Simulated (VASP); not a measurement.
## P: single point with PBE

The system is P.

```
P
1.0
    -2.01435    2.01435    4.16341
     2.01435   -2.01435    4.16341
     2.01435    2.01435   -4.16341
P
3
Direct
  0.37501 0.37501 0.00000
  0.75000 0.25000 0.50000
  0.62499 0.62499 0.00000
```

The cell was generated, and may not be a known phase.

```json
{"Program": "VASP 6.6.1", "Task": "single point", "Functional": "PBE", "Potentials or basis": "VASP PAW PBE potentials, release 64 (P)", "Cutoff": "520 eV", "k mesh": "8 × 8 × 8", "Occupations": "gaussian, width 0.1 eV", "Spin": "no spin polarisation"}
```

The pressure is -0.2 GPa. The largest force is 0.017 eV/Å and the band gap on the k mesh is zero (an odd number of electrons rules out a gap without spin polarisation).

Forces on the atoms (eV/Å):
```
P    0.000  0.000  0.017
P    0.000  0.000  0.000
P    0.000  0.000 -0.017
```

Stress tensor (GPa, compression positive):
```
-0.18  0.00  0.00
 0.00 -0.18  0.00
 0.00  0.00 -0.27
```

Levels at points of the mesh, in eV from the Fermi level:
```
           k point  band 4  band 5  band 6  band 7  band 8  band 9  band 10  band 11
(0.00, 0.00, 0.00)   -4.79   -4.79   -1.17   -1.17   -0.88   -0.88     4.05     4.67
(0.50, 0.00, 0.00)   -4.85   -4.74   -1.45   -0.79   -0.46    2.28     3.64     4.49
(0.50, 0.50, 0.00)   -5.34   -4.97   -2.98    0.06    0.99    2.90     3.06     5.70
(0.50, 0.50, 0.50)   -5.28   -2.97   -2.85   -1.15    1.06    1.06     3.54     3.54
```

It took 32 s on 1 thread of Intel(R) Xeon(R) 6975P-C (Granite Rapids), with other jobs on the host, peak memory 0.23 GiB.

Caveat: an odd number of electrons without spin polarisation forces a metal; a magnetic or distorted state may lie lower.
